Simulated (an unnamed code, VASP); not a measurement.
**TiAl3 in VASP and in the unnamed code**

```
CELL_PARAMETERS angstrom
-1.92258 1.99314 4.31114
1.92258 -1.99314 4.31114
1.92258 1.99314 -4.31114
ATOMIC_POSITIONS crystal
Ti 0.00000 0.00000 0.00000
Al 0.50000 0.50000 0.00000
Al 0.75000 0.25000 0.50000
Al 0.25000 0.75000 0.50000
```

Change from the starting cell: normal strain along x +0.0000, normal strain along y +0.0367.

Alike in both runs: task single point; functional PBE; k mesh 14 × 14 × 14; occupations gaussian, width 0.15 eV; no spin polarisation.

|  | VASP | unnamed code |
| --- | --- | --- |
| version | VASP 6.6.1 | unnamed code |
| potentials or method | VASP PAW PBE potentials, release 64 (Ti_sv, Al) | scalar-relativistic, plane waves, PAW |
| plane-wave cutoff (eV) | 520 | 520 |
| valence electrons in the cell | 21 | 21 |

|  | VASP | unnamed code | unnamed code less VASP |
| --- | --- | --- | --- |
| gap on the k mesh at the Fermi level (eV) | none | none | - |
| pressure (GPa) | -3.6 | -3.6 | +0.02 |
| traceless stress, the component that is largest in VASP (GPa) | -3.00 | -3.00 | +0.005 |
| rms of the force components (eV/Å) | 0.007 | 0.008 | +0.0001 |

Atom by atom the forces differ by 0.000 eV/Å (rms over components). A gap of «none» marks a metal or a gap that the smearing closes.

Run times:

|  | VASP | unnamed code |
| --- | --- | --- |
| wall time | not given | 32 s |
| run on | 1 core | 2 threads |
| processor | Intel Xeon 6975P-C (Granite Rapids) | Arm Neoverse N1 |
| launch command | `mpirun -np 1 vasp_std > vasp.out` | `dft run input.yaml --threads 2 --pin off --max-ram 4096MiB --backend cpu --events-out ev --progress --plain --runs-dir out` |

Each time is that of a single run on a host shared with other jobs, which can slow it. A time includes anything else that the run computed. The unnamed code was a development build.
